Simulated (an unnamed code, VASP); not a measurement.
# TiAl: VASP beside the unnamed code

INCAR

```
ALGO = Normal
EDIFF = 1E-6
ENCUT = 500
GGA = PE
GGA_COMPAT = False
ISIF = 2
ISMEAR = 0
LASPH = True
LCHARG = False
LREAL = False
LWAVE = False
NBANDS = 14
NELM = 120
PREC = Accurate
SIGMA = 0.1
```

KPOINTS

```
k-points
0
Gamma
  14 14 8
```

File POSCAR:

```
TiAl
1.0
    2.9687059705      0.0591802925     -0.0628503881
   -1.4331013485      2.4556424402      0.1059188521
   -0.1025435794      0.1403424900      4.7649550013
Ti Al
1 1
Direct
   -0.0172717481      0.0290642191     -0.0473078396
    0.3506050781      0.6376024509      0.5473078396
```

Input for the unnamed code:

```yaml
crystal:
  lattice:
    - [2.9687059705, 0.0591802925, -0.0628503881]
    - [-1.4331013485, 2.4556424402, 0.1059188521]
    - [-0.1025435794, 0.14034249, 4.7649550013]
  atoms:
    - { symbol: Ti, position: [-0.0172717481, 0.0290642191, -0.0473078396] }
    - { symbol: Al, position: [0.3506050781, 0.6376024509, 0.5473078396] }
basis:
  ecutwfc: 420
kpoints:
  mp_grid: { grid: [14, 14, 8] }
hamiltonian:
  xc: pbe
scf:
  occupations: { method: gaussian, width: 0.1 }
output:
  forces: true
  stress: true
  eigenvalues: true
```

Change from the starting cell: all atoms moved at random, cell strained at random.

Alike in both runs: task single point; functional PBE; k mesh 14 × 14 × 8; occupations gaussian, width 0.1 eV; no spin polarisation.

|  | VASP | unnamed code |
| --- | --- | --- |
| version | VASP 6.6.1 | unnamed code |
| potentials or method | VASP PAW PBE potentials, release 64 (Ti_sv, Al) | scalar-relativistic, plane waves, PAW |
| plane-wave cutoff (eV) | 500 | 420 |
| valence electrons in the cell | 15 | 15 |

|  | VASP | unnamed code | unnamed code less VASP |
| --- | --- | --- | --- |
| gap on the k mesh at the Fermi level (eV) | none | none | - |
| pressure (GPa) | 4.3 | 4.4 | +0.10 |
| traceless stress, the component that is largest in VASP (GPa) | -8.01 | -8.00 | +0.008 |
| rms of the force components (eV/Å) | 1.985 | 1.985 | -0.0002 |

Atom by atom the forces differ by 0.001 eV/Å (rms over components). A gap of «none» marks a metal or a gap that the smearing closes. The functional is the same, so the differences come from potentials, cutoffs and numerics.

Run times:

|  | VASP | unnamed code |
| --- | --- | --- |
| wall time | not given | 59 s |
| run on | 1 core | 1 thread |
| processor | Intel Xeon 8259CL | not recorded |
| launch command | `mpirun -np 1 vasp_std > vasp.out` | `dft run input.yaml --threads 1 --pin off --max-ram 1331MiB --backend cpu --events-out ev --progress --plain --runs-dir out` |

Each run was timed once on a shared host, so it is rough. A time includes anything else that the run computed. The unnamed code was a development build.
